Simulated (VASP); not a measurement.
# ZnCu: single point with PBE

Crystal: ZnCu.

```
CELL_PARAMETERS angstrom
3.09225 0.00000 0.00000
0.00000 3.09225 0.00000
0.00000 0.00000 3.09225
ATOMIC_POSITIONS crystal
Zn 0.50000 0.50000 0.50000
Cu 0.00000 0.00000 0.00000
```

This cell differs from its parent crystal: strain +0.050 along x and y, +0.050 along z.

```yaml
Program: VASP 6.6.1
Task: single point
Functional: PBE
Potentials_or_basis: VASP PAW PBE potentials, release 64 (Zn, Cu)
Cutoff: 520 eV
k_mesh: 16 × 16 × 16
Occupations: gaussian, width 0.15 eV
Spin: no spin polarisation
Dipole_correction: no
Further_INCAR_settings: ALGO = Fast; EDIFF = 1e-06; NBANDS = 18
```

The pressure is -10.2 GPa. The band gap on the k mesh is zero (an odd number of electrons rules out a gap without spin polarisation).

Levels at points of the mesh, in eV from the Fermi level:
```tsv
k point	band 9	band 10	band 11	band 12	band 13	band 14	band 15	band 16
(0.00, 0.00, 0.00)	-2.45	-2.45	-2.45	5.77	5.77	5.77	10.13	10.42
(0.50, 0.00, 0.00)	-2.87	-2.87	-2.49	-1.85	10.54	10.54	11.22	11.22
(0.50, 0.50, 0.00)	-2.59	-2.25	-1.42	-1.42	1.20	1.62	12.47	14.23
(0.50, 0.50, 0.50)	-2.23	-2.23	2.90	4.07	4.07	4.07	4.12	4.12
```

Wall time 2.7 min on 1 thread of AMD EPYC 7571, with other jobs on the host, peak memory 0.18 GiB.

Caveat: the cell differs from its parent crystal (strain +0.050 along x and y, +0.050 along z); the cell stands under tension.
